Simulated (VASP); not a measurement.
A run of VASP 6.6.1 is set up as follows.

Contents of INCAR:

```
PREC     = Accurate       # precision mode
ENCUT    = 520            # plane-wave cutoff, eV
EDIFF    = 1E-6           # SCF threshold, eV
ISMEAR   = 0              # smearing method
SIGMA    = 0.02           # smearing width, eV
LREAL    = Auto         
LASPH    = True           # aspherical terms in the spheres
NELM     = 150            # most SCF steps
ALGO     = Normal         # electronic algorithm
ISIF     = 2              # what is computed and relaxed
LWAVE    = False          # write WAVECAR
LCHARG   = False          # write CHGCAR
ISPIN    = 2              # spin polarisation
MAGMOM   = 0 0 0 0 0 0 0 0 0 0 0 0 0 0 0 0 0 0.25 0 0 0 0 0 0 0 0 0.25 0 0.25 0.25 0 0 0 0 0 # initial moments
LORBIT   = 11             # projections on sites
GGA      = PE             # functional
NBANDS   = 182            # bands
LUSENCCL = False
```

The input KPOINTS:

```
Automatic mesh
0
Gamma
  2 2 2
  0.5 0.5 0.5
```

File POSCAR:

```
Ga17N18
1.0
    4.8275357019      2.7871790370      5.2431089459
   -4.8275357019      2.7871790370      5.2431089459
    0.0000000001     -5.5743580740      5.2431089459
Ga N
17 18
Direct
    0.3913310463      0.7211524231      0.3889058106
    0.7213507957      0.0554471185      0.7245777026
    0.3913491021      0.0554476108      0.0545877956
    0.7213423523      0.3911440443      0.3889046516
    0.0556606924      0.7211269437      0.7246008454
    0.7216072315      0.7213950750      0.0548627233
    0.0548487168      0.0546554744      0.3881073844
    0.0556606719      0.3911243835      0.0546006478
    0.4423199508      0.7788474165      0.7755766424
    0.4427991899      0.1106612471      0.4441020031
    0.7790527959      0.4421120620      0.7755784978
    0.4423156984      0.4421241005      0.1122963108
    0.7781390532      0.7779512253      0.4446783004
    0.1108576364      0.1106518317      0.7760635038
    0.7781378492      0.1112325230      0.1113984607
    0.1108393081      0.4426125897      0.4441063206
    0.1114249243      0.7779452011      0.1114009022
    0.5282770918      0.5280756447      0.8615237750
    0.5145491747      0.8470838677      0.5137901750
    0.8472757850      0.1803296695      0.8478087647
    0.5145531190      0.1803379979      0.1805235705
    0.8472672228      0.5143612994      0.5137905625
    0.1805326973      0.8470733582      0.8478110891
    0.8477560184      0.8475623336      0.1810091355
    0.1807813805      0.1805917176      0.5140435444
    0.1805316947      0.5143574968      0.1805293029
    0.2205978147      0.5884791279      0.5538595031
    0.2371578716      0.9031522154      0.2365922974
    0.5886898411      0.2203978053      0.5538410241
    0.2206167120      0.2203929254      0.9219310100
    0.5700717341      0.5698792152      0.2370884367
    0.9033560854      0.9031355162      0.5704128862
    0.5700855720      0.9036231535      0.9033238996
    0.9033417808      0.2369565846      0.2366023328
    0.9038380435      0.5698642792      0.9033341695
```

Potentials or basis: VASP PAW PBE potentials, release 64 (Ga_d, N).

Run with:

```sh
$ cat potpaw_PBE.64/Ga_d/POTCAR potpaw_PBE.64/N/POTCAR > POTCAR
$ mpirun -np 1 vasp_std > vasp.out
```

Question: Estimate the pressure.

Answer: 1.4 GPa.

Question: Predict the site moments.

Answer: Ga +0.00, -0.00 (each value once); N +0.42, +0.02, +0.00, +0.03, +0.07, +0.04 (each value once) μB.

Stress tensor (GPa, compression positive):
```
1.40 0.00 0.00
0.00 1.40 0.00
0.00 0.00 1.29
```

The PBE single point behind this (35 atoms in its input) took 8.3 min (wall time) on one NVIDIA H100 GPU, with one MPI rank of AMD EPYC 7R13 (Zen 3). The host and GPU were shared with other jobs.
